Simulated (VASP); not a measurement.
# NaCl (Fm-3m) in VASP: notebook, part 2 of 2

VASP 6.6.1. The steps go on from the part before.

## (6) Relaxation of cell and atoms, PBEsol, target pressure 45 GPa, at which the enthalpy is minimised

INCAR

```
SYSTEM = NaCl
  PREC = Accurate
  ENCUT = 500
  EDIFF = 1E-7
  ISMEAR = 0
  SIGMA = 0.02
  LREAL = .FALSE.
  LASPH = .TRUE.
  NELM = 120
  ALGO = Normal
  ISIF = 3
  LWAVE = .FALSE.
  LCHARG = .FALSE.
  GGA = PS
  IBRION = 2
  NSW = 70
  EDIFFG = -0.004
  PSTRESS = 450.0
  GGA_COMPAT = .FALSE.
  NELMIN = 4
```

KPOINTS

```
Automatic mesh
0
G
  12 12 12
  0 0 0
```

POSCAR

```
NaCl
1.0
    0.0000000000      2.4306692509      2.4306692509
    2.4306692509      0.0000000000      2.4306692509
    2.4306692509      2.4306692509      0.0000000000
Na Cl
1 1
Direct
    0.0000000000      0.0000000000      0.0000000000
    0.5000000000      0.5000000000      0.5000000000
```

Potentials or basis: VASP PAW PBE potentials, release 64 (Na_pv, Cl).

Run with:

```sh
cat potpaw_PBE.64/Na_pv/POTCAR potpaw_PBE.64/Cl/POTCAR > POTCAR
mpirun -np 1 vasp_std > vasp.out
```

OUTCAR:

```text
SYSTEM = NaCl
   PREC = Accurate
   ENCUT = 500
   EDIFF = 1E-7
   ISMEAR = 0
   LREAL = .FALSE.
   LASPH = .TRUE.
   NELM = 120
   ISIF = 3
   GGA = PS
   IBRION = 2
   NSW = 70
   EDIFFG = -0.004
   PSTRESS = 450.0
   NELMIN = 4

 ion  position               nearest neighbor table
   1  0.000  0.000  0.000-   2 2.43   2 2.43   2 2.43   2 2.43   2 2.43   2 2.43
   2  0.500  0.500  0.500-   1 2.43   1 2.43   1 2.43   1 2.43   1 2.43   1 2.43

  LATTYP: Found a face centered cubic cell.
 ALAT       =     4.8613385018

  Lattice vectors:

 A1 = (   0.0000000000,   2.4306692509,   2.4306692509)
 A2 = (   2.4306692509,   0.0000000000,   2.4306692509)
 A3 = (   2.4306692509,   2.4306692509,   0.0000000000)

Analysis of symmetry for initial positions (statically):
=====================================================================
 Subroutine PRICEL returns:
 Original cell was already a primitive cell.

 Routine SETGRP: Setting up the symmetry group for a
 face centered cubic supercell.

 Subroutine GETGRP returns: Found 48 space group operations
 (whereof 48 operations were pure point group operations)
 out of a pool of 48 trial point group operations.

The static configuration has the point symmetry O_h .

Analysis of symmetry for dynamics (positions and initial velocities):
=====================================================================
 Subroutine PRICEL returns:
 Original cell was already a primitive cell.

 Routine SETGRP: Setting up the symmetry group for a
 face centered cubic supercell.

 Subroutine GETGRP returns: Found 48 space group operations
 (whereof 48 operations were pure point group operations)
 out of a pool of 48 trial point group operations.

The dynamic configuration has the point symmetry O_h .

 Subroutine INISYM returns: Found 48 space group operations
 (whereof 48 operations are pure point group operations),
 and found     1 'primitive' translations

----------------------------------------------------------------------------------------

                                     Primitive cell

  volume of cell :      28.7215

  direct lattice vectors                    reciprocal lattice vectors
     0.000000000  2.430669251  2.430669251    -0.205704663  0.205704663  0.205704663
     2.430669251  0.000000000  2.430669251     0.205704663 -0.205704663  0.205704663
     2.430669251  2.430669251  0.000000000     0.205704663  0.205704663 -0.205704663

  length of vectors
     3.437485420  3.437485420  3.437485420     0.356290928  0.356290928  0.356290928

  position of ions in fractional coordinates (direct lattice)
     0.000000000  0.000000000  0.000000000
     0.500000000  0.500000000  0.500000000

  ion indices of the primitive-cell ions
   primitive index   ion index
                 1           1
                 2           2

----------------------------------------------------------------------------------------

 KPOINTS: Automatic mesh

Automatic generation of k-mesh.
 Grid dimensions read from file:
 generate k-points for:   12   12   12

 Generating k-lattice:

  Cartesian coordinates                     Fractional coordinates (reciprocal lattice)
[... 48 lines left out ...]
   NGX,Y,Z   is equivalent  to a cutoff of  13.54, 13.54, 13.54 a.u.
   NGXF,Y,Z  is equivalent  to a cutoff of  27.08, 27.08, 27.08 a.u.
 SYSTEM =  NaCl
   PREC   = accura    normal or accurate (medium, high low for compatibility)
   ISTART =      0    job   : 0-new  1-cont  2-samecut
   ICHARG =      2    charge: 1-file 2-atom 10-const
   ISPIN  =      1    spin polarized calculation?
   LNONCOLLINEAR =      F non collinear calculations
   LSORBIT =      F    spin-orbit coupling
   LASPH  =      T    aspherical Exc in radial PAW
   ENCUT  =  500.0 eV  36.75 Ry    6.06 a.u.   6.27  6.27  6.27*2*pi/ulx,y,z
   NELM   =    120;   NELMIN=  4; NELMDL= -5     # of ELM steps
   EDIFF  = 0.1E-06   stopping-criterion for ELM
   LREAL  =      F    real-space projection
   EDIFFG = -.4E-02   stopping-criterion for IOM
   NSW    =     70    number of steps for IOM
   IBRION =      2    ionic relax: 0-MD 1-quasi-New 2-CG
   NFREE  =      1    steps in history (QN), initial steepest desc. (CG)
   ISIF   =      3    stress and relaxation
   ISYM   =      2    0-nonsym 1-usesym 2-fastsym
   POTIM  = 0.5000    time-step for ionic-motion
   TEBEG  =    0.0;   TEEND  =   0.0 temperature during run
   PSTRESS=  450.0 pullay stress
   NELECT =      14.0000    total number of electrons
   NUPDOWN=      -1.0000    fix difference up-down
   EMIN   =  10.00;   EMAX   =-10.00  energy-range for DOS
   EFERMI =   0.00;   METHOD = LEGACY
   ISMEAR =     0;   SIGMA  =   0.02  broadening in eV -4-tet -1-fermi 0-gaus
   EFERMI_NEDOS =   21; number of points for ismear=-14 and -15
   IALGO  =     38    algorithm
   IMIX   =      4    mixing-type and parameters
     AMIX     =   0.40;   BMIX     =  1.00
     AMIX_MAG =   1.60;   BMIX_MAG =  1.00
  volume/ion in A,a.u.               =      14.36        96.91
  Fermi-wavevector in a.u.,A,eV,Ry     =   1.288393  2.434709 22.585075  1.659956
  Thomas-Fermi vector in A             =   2.420349
   LORBIT       =      0    0 simple, 1 ext, 2 COOP (PROOUT), +10 PAW based schemes
   GGA     = PS    functional components
   LHFCALC =     F    Hartree Fock is set to
   AEXX    =    0.0000 exact exchange contribution
   IVDW    =     0    specifies the selected vdW correction
   LEPSILON=     F    determine dielectric tensor
   LRPA    =     F    only Hartree local field effects (RPA)
 conjugate gradient relaxation of ions
 non-spin polarized calculation
 Gauss-broadening in eV      SIGMA  =   0.02
  energy-cutoff  :      500.00
  volume of cell :       28.72
 maximum number of plane-waves:       745
 NGX is ok and might be reduce to    28

--------------------------------------- Ionic step        1  -------------------------------------------

 number of electron      14.0000007 magnetization

 Free energy of the ion-electron system (eV)
  ---------------------------------------------------
  ext. energy  EPLUGINS =         0.00000000
  ---------------------------------------------------
  free energy    TOTEN  =        -6.02720016 eV

  energy without entropy =       -6.02720016  energy(sigma->0) =       -6.02720016

------------------------ aborting loop because EDIFF is reached ----------------------------------------

  FORCE on cell =-STRESS in cart. coord.  units (eV):
  Direction    XX          YY          ZZ          XY          YZ          ZX
  --------------------------------------------------------------------------------------
  -------------------------------------------------------------------------------------
  Total        5.4486618      5.4486618      5.4486618     -0.0000000     -0.0000000      0.0000000
  in kB      303.9434834    303.9434834    303.9434834     -0.0000000     -0.0000000      0.0000000
  external PRESSURE =    -146.0565166 kB  Pullay stress =     450.0000000 kB
[... 101 lines left out ...]
--------------------------------------- Ionic step        4  -------------------------------------------

 number of electron      13.9999999 magnetization

 Free energy of the ion-electron system (eV)
  ---------------------------------------------------
  ext. energy  EPLUGINS =         0.00000000
  ---------------------------------------------------
  free energy    TOTEN  =        -5.47266604 eV

  energy without entropy =       -5.47266604  energy(sigma->0) =       -5.47266604

 E-fermi :   3.8023     XC(G=0): -10.8982

 val. band max:        3.7202505042   @ k =   0.0000   0.0000   0.0000
 cond. band min:      10.2841064746   @ k =   0.5000   0.5000   0.0000
 fundamental gap:      6.5638559705
 Fermi energy:         3.8023154579

 k-point     1 :       0.0000    0.0000    0.0000
  band No.  band energies     occupation
      1     -16.7251      2.00000
      2     -16.7251      2.00000
      3     -16.7251      2.00000
      4     -10.9922      2.00000
      5       3.7203      2.00000
      6       3.7203      2.00000
      7       3.7203      2.00000
      8      11.6499      0.00000
      9      14.6381      0.00000
     10      14.6381      0.00000
     11      14.6381      0.00000
[... 309 lines left out ...]
 k-point    24 :      -0.4167    0.1667    0.0000
  band No.  band energies     occupation
      1     -17.0058      2.00000
      2     -16.7798      2.00000
      3     -16.7468      2.00000
      4      -9.4375      2.00000
      5      -0.2353      2.00000
      6       2.1166      2.00000
      7       2.7967      2.00000
      8      12.4239      0.00000
      9      14.7184      0.00000
     10      16.3960      0.00000
     11      17.5232      0.00000

 [... further k-points ...]

------------------------ aborting loop because EDIFF is reached ----------------------------------------

  FORCE on cell =-STRESS in cart. coord.  units (eV):
  Direction    XX          YY          ZZ          XY          YZ          ZX
  --------------------------------------------------------------------------------------
  -------------------------------------------------------------------------------------
  Total        7.3933170      7.3933170      7.3933170      0.0000000      0.0000000     -0.0000000
  in kB      449.8107318    449.8107318    449.8107318      0.0000000      0.0000000     -0.0000000
  external PRESSURE =      -0.1892682 kB  Pullay stress =     450.0000000 kB
[... 21 lines left out ...]
  energy  without entropy=       -5.4726660409  energy(sigma->0) =       -5.47266604

  enthalpy is  TOTEN    =         1.9237618459 eV   P V=        7.3964278868

 reached required accuracy - stopping structural energy minimisation
```

OSZICAR:

```text
N       E                     dE             d eps       ncg     rms          rms(c)
DAV:   1     0.101852530136E+03    0.10185E+03   -0.75330E+03  1595   0.141E+03
DAV:   2     0.268316405574E+00   -0.10158E+03   -0.95359E+02  1767   0.325E+02
DAV:   3    -0.610143788109E+01   -0.63698E+01   -0.63326E+01  1907   0.804E+01
DAV:   4    -0.620605560417E+01   -0.10462E+00   -0.10452E+00  1901   0.105E+01
[... 34 lines left out ...]
DAV:   2    -0.547272482910E+01    0.22089E-03   -0.29129E-04  1752   0.257E-01    0.509E-02
DAV:   3    -0.547266867392E+01    0.56155E-04   -0.12304E-04  1806   0.162E-01    0.228E-02
DAV:   4    -0.547266628275E+01    0.23912E-05   -0.50936E-06  1827   0.276E-02    0.264E-03
DAV:   5    -0.547266602219E+01    0.26056E-06   -0.63209E-07  1809   0.765E-03    0.144E-03
DAV:   6    -0.547266604091E+01   -0.18719E-07   -0.13946E-08   795   0.169E-03
   4 F= 0.19237618E+01 E0= 0.19237618E+01  d E =-.115991E+00
```

Run time: 60 s. Hardware: 1 thread of Intel Xeon 8481C, shared host; peak memory 0.17 GiB.

Results:

| Item | Value |
| --- | --- |
| Free energy | -5.4727 eV |
| Relaxed volume | 13.17 Å³/atom |
| Relaxed cell | a = 3.339 Å, b = 3.339 Å, c = 3.339 Å, α = 60.00°, β = 60.00°, γ = 60.00° |
| Space group after relaxing (to 0.1 Å) | Fm-3m (No. 225) |
| Energy change on relaxing (the run minimises the enthalpy) | +277.3 meV/atom |
| Ionic steps | 4 |
| Pressure after relaxing | 45.0 GPa |
| Band gap on the k mesh | 6.56 eV (least direct gap 7.91 eV) |

Step by step:
```csv
step,energy change (eV),largest force (eV/Å),pressure (GPa),volume (Å³)
1,0.0000,0.0000,30.39,28.72
2,1.5165,0.0000,70.43,23.62
3,0.5399,0.0000,44.58,26.39
4,0.5545,0.0000,44.98,26.33
```

Final structure:
```yaml
crystal:
  lattice:
    - [0.00000, 2.36137, 2.36137]
    - [2.36137, 0.00000, 2.36137]
    - [2.36137, 2.36137, 0.00000]
  atoms:
    - { symbol: Na, position: [0.00000, 0.00000, 0.00000] }
    - { symbol: Cl, position: [0.50000, 0.50000, 0.50000] }
```

Levels at points of the mesh, in eV from the valence-band top:
```csv
k point,band 4,band 5,band 6,band 7,band 8,band 9,band 10,band 11
"(0.00, 0.00, 0.00)",-14.71,0.00,0.00,0.00,7.93,10.92,10.92,10.92
"(0.50, 0.00, 0.00)",-13.17,-4.33,-0.81,-0.81,7.69,11.81,11.81,15.28
"(0.50, 0.50, 0.00)",-13.26,-3.67,-1.35,-1.35,6.56,8.79,15.68,16.99
```

Caveat: the cell is relaxed towards a set pressure, so the run minimises the enthalpy, not the energy; the PAW data sets were made with another functional, which shifts forces and pressure a little. A k mesh can miss the band edges.

## (7) The runs side by side

```tsv
task	cell	k mesh	gap on the mesh (eV)	pressure (GPa)
single point	a = 3.437 Å, angles 60.0°, 2 atoms	12 × 12 × 12	6.92	30.4
relaxation of cell and atoms	relaxed to 1e-06 GPa from a = 3.729 Å, angles 60.0°, 2 atoms	12 × 12 × 12	5.02	0.0
single point	a = 3.437 Å, angles 60.0°, 2 atoms	8 × 8 × 8	6.92	30.4
relaxation of cell and atoms	relaxed to 60 GPa from a = 3.259 Å, angles 60.0°, 2 atoms	12 × 12 × 12	6.23	60.0
relaxation of cell and atoms	relaxed to 45 GPa from a = 3.437 Å, angles 60.0°, 2 atoms	12 × 12 × 12	6.56	45.0
```

Alike in all rows: level PBEsol; potentials or basis VASP PAW PBE potentials, release 64 (Na_pv, Cl); no spin polarisation; cutoff (eV) 500; smearing gaussian 0.02 eV.

Caveats: the PAW data sets were made with another functional, which shifts forces and pressure a little; the cell is relaxed towards a set pressure, so the run minimises the enthalpy, not the energy (at least some runs); the cell stands under pressure (at least some runs); the volume moved by over 15 % at a fixed basis, so the end points are rough (at least some runs).

Total energies depend on the potentials used, so only differences within one code and one set of settings carry meaning.
